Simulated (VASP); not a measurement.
# TiCdC in VASP: single point with PBE

Aim: the single point of TiCdC with PBE.

All numbers are computed with VASP 6.6.1; they aren't measurements. Logs are shortened: lines on timing, memory, paths and dates and some standing lists are left out, and cuts for length are marked.

## Step 1: The cell of the first run

The cell holds a sheet with vacuum, 3 atoms: a = 2.635 Å, b = 2.635 Å, c = 34.709 Å, α = 90.00°, β = 90.00°, γ = 90.00°.

## Step 2: Single point, PBE

INCAR

```
PREC     = Accurate       # precision mode
ENCUT    = 520            # plane-wave cutoff, eV
EDIFF    = 1E-6           # SCF threshold, eV
ISMEAR   = 0              # smearing method
SIGMA    = 0.1            # smearing width, eV
LREAL    = False          # projectors in reciprocal space
LASPH    = True           # aspherical terms in the spheres
NELM     = 120            # most SCF steps
ALGO     = Normal         # electronic algorithm
ISIF     = 2              # what is computed and relaxed
LWAVE    = False          # write WAVECAR
LCHARG   = True           # write CHGCAR
LDIPOL   = True         
IDIPOL   = 3            
DIPOL    = 0.5 0.5 0.283
GGA      = PE             # functional
LELF     = True           # ELF
LVHAR    = True         
LVACPOTAV= True         
NBANDS   = 21             # bands
GGA_COMPAT= False        
NELMDL   = -8
```

KPOINTS

```
Automatic mesh
0
Gamma
  6 6 1
```

POSCAR

```
TiCdC
1.0
    2.6345311842      0.0000000000      0.0000000000
    0.0000000000      2.6345311842      0.0000000000
    0.0000000000      0.0000000000     34.7094648000
Ti Cd C
1 1 1
Direct
    0.0000000000      0.0000000000      0.3605417632
    0.0000000000      0.0000000000      0.2767910141
    0.0000000000      0.0000000000      0.2124642498
```

Potentials or basis: VASP PAW PBE potentials, release 64 (Ti_sv, Cd, C).

Started as:

```bash
$ cat potpaw_PBE.64/Ti_sv/POTCAR potpaw_PBE.64/Cd/POTCAR potpaw_PBE.64/C/POTCAR > POTCAR
$ mpirun -np 1 vasp_std > vasp.out
```

OUTCAR:

```text
PREC = Accurate
   ENCUT = 520
   EDIFF = 1E-6
   ISMEAR = 0
   LREAL = False
   LASPH = True
   NELM = 120
   ISIF = 2
   GGA = PE
   NELMDL = -8

 ion  position               nearest neighbor table
   1  0.000  0.000  0.361-   2 2.91
   2  0.000  0.000  0.277-   3 2.23   1 2.91
   3  0.000  0.000  0.212-   2 2.23

  LATTYP: Found a simple tetragonal cell.
 ALAT       =     2.6345311842
 C/A-ratio  =    13.1748164562

  Lattice vectors:

 A1 = (   2.6345311842,   0.0000000000,   0.0000000000)
 A2 = (   0.0000000000,   2.6345311842,   0.0000000000)
 A3 = (   0.0000000000,   0.0000000000,  34.7094648000)

Analysis of symmetry for initial positions (statically):
=====================================================================
 Subroutine PRICEL returns:
 Original cell was already a primitive cell.

 Routine SETGRP: Setting up the symmetry group for a
 simple tetragonal supercell.

 Subroutine GETGRP returns: Found  8 space group operations
 (whereof  8 operations were pure point group operations)
 out of a pool of 16 trial point group operations.

The static configuration has the point symmetry C_4v.

Analysis of symmetry for dynamics (positions and initial velocities):
=====================================================================
 Subroutine PRICEL returns:
 Original cell was already a primitive cell.

 Routine SETGRP: Setting up the symmetry group for a
 simple tetragonal supercell.

 Subroutine GETGRP returns: Found  8 space group operations
 (whereof  8 operations were pure point group operations)
 out of a pool of 16 trial point group operations.

The dynamic configuration has the point symmetry C_4v.

 Subroutine INISYM returns: Found  8 space group operations
 (whereof  8 operations are pure point group operations),
 and found     1 'primitive' translations

----------------------------------------------------------------------------------------

                                     Primitive cell

  volume of cell :     240.9099

  direct lattice vectors                    reciprocal lattice vectors
     2.634531184  0.000000000  0.000000000     0.379574175  0.000000000  0.000000000
     0.000000000  2.634531184  0.000000000     0.000000000  0.379574175  0.000000000
     0.000000000  0.000000000 34.709464800     0.000000000  0.000000000  0.028810585

  length of vectors
     2.634531184  2.634531184 34.709464800     0.379574175  0.379574175  0.028810585

  position of ions in fractional coordinates (direct lattice)
     0.000000000  0.000000000  0.360541763
     0.000000000  0.000000000  0.276791014
     0.000000000  0.000000000  0.212464250

  ion indices of the primitive-cell ions
   primitive index   ion index
                 1           1
                 2           2
                 3           3

----------------------------------------------------------------------------------------

 KPOINTS: Automatic mesh

Automatic generation of k-mesh.
 Grid dimensions read from file:
 generate k-points for:    6    6    1

 Generating k-lattice:

  Cartesian coordinates                     Fractional coordinates (reciprocal lattice)
     0.063262362  0.000000000  0.000000000     0.166666667  0.000000000  0.000000000
     0.000000000  0.063262362  0.000000000     0.000000000  0.166666667  0.000000000
     0.000000000  0.000000000  0.028810585     0.000000000  0.000000000  1.000000000

  Length of vectors
     0.063262362  0.063262362  0.028810585

  Shift w.r.t. Gamma in fractional coordinates (k-lattice)
     0.000000000  0.000000000  0.000000000

 Subroutine IBZKPT returns following result:
 ===========================================

 Found     10 irreducible k-points:

 Following reciprocal coordinates:
            Coordinates               Weight
  0.000000  0.000000  0.000000      1.000000
  0.166667  0.000000  0.000000      4.000000
  0.333333  0.000000  0.000000      4.000000
  0.500000  0.000000  0.000000      2.000000
  0.166667  0.166667  0.000000      4.000000
  0.333333  0.166667  0.000000      8.000000
  0.500000  0.166667  0.000000      4.000000
  0.333333  0.333333  0.000000      4.000000
  0.500000  0.333333  0.000000      4.000000
  0.500000  0.500000  0.000000      1.000000
   k-points           NKPTS =     10   k-points in BZ     NKDIM =     10   number of bands    NBANDS=     21
   number of dos      NEDOS =    301   number of ions     NIONS =      3
   total plane-waves  NPLWV = 108000
   dimension x,y,z NGX =    20 NGY =   20 NGZ =  270
   dimension x,y,z NGXF=    40 NGYF=   40 NGZF=  540
   ions per type =               1   1   1
   NGX,Y,Z   is equivalent  to a cutoff of  12.62, 12.62, 12.93 a.u.
   NGXF,Y,Z  is equivalent  to a cutoff of  25.24, 25.24, 25.86 a.u.
 SYSTEM =  unknown system
   PREC   = accura    normal or accurate (medium, high low for compatibility)
   ISTART =      0    job   : 0-new  1-cont  2-samecut
   ICHARG =      2    charge: 1-file 2-atom 10-const
   ISPIN  =      1    spin polarized calculation?
   LNONCOLLINEAR =      F non collinear calculations
   LSORBIT =      F    spin-orbit coupling
   LASPH  =      T    aspherical Exc in radial PAW
   ENCUT  =  520.0 eV  38.22 Ry    6.18 a.u.   4.90  4.90 64.54*2*pi/ulx,y,z
   NELM   =    120;   NELMIN=  2; NELMDL= -8     # of ELM steps
   EDIFF  = 0.1E-05   stopping-criterion for ELM
   LREAL  =      F    real-space projection
   EDIFFG = 0.1E-04   stopping-criterion for IOM
   NSW    =      0    number of steps for IOM
   IBRION =     -1    ionic relax: 0-MD 1-quasi-New 2-CG
   NFREE  =      0    steps in history (QN), initial steepest desc. (CG)
   ISIF   =      2    stress and relaxation
   ISYM   =      2    0-nonsym 1-usesym 2-fastsym
   POTIM  = 0.5000    time-step for ionic-motion
   TEBEG  =    0.0;   TEEND  =   0.0 temperature during run
   PSTRESS=    0.0 pullay stress
   NELECT =      28.0000    total number of electrons
   NUPDOWN=      -1.0000    fix difference up-down
   EMIN   =  10.00;   EMAX   =-10.00  energy-range for DOS
   EFERMI =   0.00;   METHOD = LEGACY
   ISMEAR =     0;   SIGMA  =   0.10  broadening in eV -4-tet -1-fermi 0-gaus
   EFERMI_NEDOS =   21; number of points for ismear=-14 and -15
   IALGO  =     38    algorithm
   IMIX   =      4    mixing-type and parameters
     AMIX     =   0.40;   BMIX     =  1.00
     AMIX_MAG =   1.60;   BMIX_MAG =  1.00
  volume/ion in A,a.u.               =      80.30       541.91
  Fermi-wavevector in a.u.,A,eV,Ry     =   0.798931  1.509761  8.684474  0.638291
  Thomas-Fermi vector in A             =   1.905937
   LORBIT       =      0    0 simple, 1 ext, 2 COOP (PROOUT), +10 PAW based schemes
   GGA     = PE    functional components
   LHFCALC =     F    Hartree Fock is set to
   AEXX    =    0.0000 exact exchange contribution
   IVDW    =     0    specifies the selected vdW correction
   LEPSILON=     F    determine dielectric tensor
   LRPA    =     F    only Hartree local field effects (RPA)
 non-spin polarized calculation
 Gauss-broadening in eV      SIGMA  =   0.10
  energy-cutoff  :      520.00
  volume of cell :      240.91
 maximum number of plane-waves:      6538
 NGX is ok and might be reduce to    20
   NGX =  9   NGY =  9   NGZ =129

 dipolmoment           0.000000      0.000000      0.000026 electrons x Angstroem

 number of electron      28.0000002 magnetization

 dipolmoment           0.000000      0.000000     -0.096411 electrons x Angstroem

 Free energy of the ion-electron system (eV)
  ---------------------------------------------------
  ext. energy  EPLUGINS =         0.00000000
  ---------------------------------------------------
  free energy    TOTEN  =       -10.04746600 eV

  energy without entropy =      -10.01770763  energy(sigma->0) =      -10.03258682

 E-fermi :  -3.3938     XC(G=0):  -2.8195

 val. band max:       -3.4423170144   @ k =   0.3333   0.3333   0.0000
 cond. band min:      -3.3737788676   @ k =   0.5000   0.3333   0.0000
 fundamental gap:      0.0685381469
 Fermi energy:        -3.3937882263

 k-point     1 :       0.0000    0.0000    0.0000
  band No.  band energies     occupation
      1     -60.2710      2.00000
      2     -36.7386      2.00000
      3     -35.9578      2.00000
      4     -35.9578      2.00000
      5     -14.4542      2.00000
      6     -14.1012      2.00000
[... 13 lines left out ...]
     20      -0.0033      0.00000
     21       0.4257      0.00000

 k-point     2 :       0.1667    0.0000    0.0000
  band No.  band energies     occupation
      1     -60.2408      2.00000
      2     -36.7136      2.00000
      3     -36.1745      2.00000
      4     -35.9392      2.00000
      5     -14.1769      2.00000
      6     -13.8717      2.00000
[... 13 lines left out ...]
     20      -0.0215      0.00000
     21       0.1518      0.00000

 k-point     3 :       0.3333    0.0000    0.0000
  band No.  band energies     occupation
      1     -60.1799      2.00000
      2     -36.6633      2.00000
      3     -36.5938      2.00000
      4     -35.9017      2.00000
      5     -13.7559      2.00000
      6     -13.3857      2.00000
[... 13 lines left out ...]
     20       0.4057      0.00000
     21       0.4795      0.00000
[... 121 lines left out ...]
 k-point     9 :       0.5000    0.3333    0.0000
  band No.  band energies     occupation
      1     -60.0620      2.00000
      2     -36.7056      2.00000
      3     -36.5694      2.00000
      4     -36.4825      2.00000
      5     -13.4643      2.00000
      6     -12.8842      2.00000
[... 13 lines left out ...]
     20       0.6295      0.00000
     21       2.7270      0.00000

 k-point    10 :       0.5000    0.5000    0.0000
  band No.  band energies     occupation
      1     -60.0325      2.00000
      2     -36.6747      2.00000
      3     -36.6747      2.00000
      4     -36.5463      2.00000
      5     -13.7881      2.00000
      6     -12.8067      2.00000
[... 13 lines left out ...]
     20       1.4968      0.00000
     21       4.1755      0.00000

------------------------ aborting loop because EDIFF is reached ----------------------------------------

  FORCE on cell =-STRESS in cart. coord.  units (eV):
  Direction    XX          YY          ZZ          XY          YZ          ZX
  --------------------------------------------------------------------------------------
  -------------------------------------------------------------------------------------
  Total        0.1203318      0.1203318      0.1748986      0.0000000     -0.0000000      0.0000000
  in kB        0.8002698      0.8002698      1.1631674      0.0000000     -0.0000000      0.0000000
  external PRESSURE =       0.9212356 kB  Pullay stress =       0.0000000 kB

 VOLUME and BASIS-vectors are now :
 -----------------------------------------------------------------------------
  energy-cutoff  :      520.00
  volume of cell :      240.91
      direct lattice vectors                 reciprocal lattice vectors
     2.634531184  0.000000000  0.000000000     0.379574175  0.000000000  0.000000000
     0.000000000  2.634531184  0.000000000     0.000000000  0.379574175  0.000000000
     0.000000000  0.000000000 34.709464800     0.000000000  0.000000000  0.028810585

 POSITION                                       TOTAL-FORCE (eV/Angst)
 -----------------------------------------------------------------------------------
      0.00000      0.00000     12.51421         0.000000     -0.000000      0.003798
      0.00000      0.00000      9.60727        -0.000000      0.000000      0.073517
      0.00000      0.00000      7.37452        -0.000000     -0.000000     -0.077316
 -----------------------------------------------------------------------------------
    total drift:                                0.000000      0.000000      0.000198

  FREE ENERGIE OF THE ION-ELECTRON SYSTEM (eV)
  ---------------------------------------------------
  free  energy   TOTEN  =       -10.0474660044 eV

  energy  without entropy=      -10.0177076333  energy(sigma->0) =      -10.03258682

 vacuum level on the upper side and lower side of the slab         0.830         3.344
```

Run time: 2.5 min. Hardware: 1 thread of Intel Xeon (Emerald Rapids), shared host; peak memory 0.34 GiB.

Results:

```yaml
Free_energy: -10.0475 eV
Largest_force: 0.077 eV/Å
Band_gap_on_the_k_mesh: zero (bands 14 and 15 overlap by 0.34 eV)
```

Forces in eV/Å, atoms in the order of the input:
```
Ti   0.000  0.000  0.004
Cd   0.000  0.000  0.074
C    0.000  0.000 -0.077
```

Caveat: the k points lie up to 0.40 Å⁻¹ apart.

The gap in the log of VASP goes by the Fermi energy; the results here count the filled bands.